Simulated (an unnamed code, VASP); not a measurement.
# Pd: VASP beside the unnamed code

```
Pd
1.0
     2.78367    0.00000    0.00000
    -1.39183    2.41072    0.00000
     0.00000    0.00000    4.62889
Pd
2
Direct
  0.33333 0.66667 0.25000
  0.66667 0.33333 0.75000
```

Alike in both runs: task single point; functional r2SCANh; k mesh 6 × 6 × 3; occupations fermi-dirac, width 0.05 eV; no spin polarisation.

|  | VASP | unnamed code |
| --- | --- | --- |
| version | VASP 6.6.1 | unnamed code |
| potentials or method | VASP PAW PBE potentials, release 64 (Pd) | unnamed-code PAW |
| plane-wave cutoff (eV) | 520 | 500 |
| valence electrons in the cell | 20 | 36 |

|  | VASP | unnamed code | unnamed code less VASP |
| --- | --- | --- | --- |
| gap on the k mesh at the Fermi level (eV) | none | none | - |
| pressure (GPa) | -7.8 | -8.3 | -0.52 |
| traceless stress, the component that is largest in VASP (GPa) | 2.89 | 2.86 | -0.026 |

VASP's potentials were made for PBE, not for r2SCANh. A gap of «none» marks a metal or a gap that the smearing closes. VASP's potentials hold 20 valence electrons a cell and the unnamed code's 36, so a difference there can come from the potentials and not from the codes.

The k mesh is coarse, so the values compare programs but aren't converged.

Run times:

- unnamed code: 49 s of wall time on 1 NVIDIA H100 GPU, with 2 threads of an AMD EPYC 7R13 (Zen 3).

Each run was timed once on a host shared with other jobs, which can slow it. A run may also have computed things that aren't shown. The unnamed code was a development build. These times show the scale of the cost.
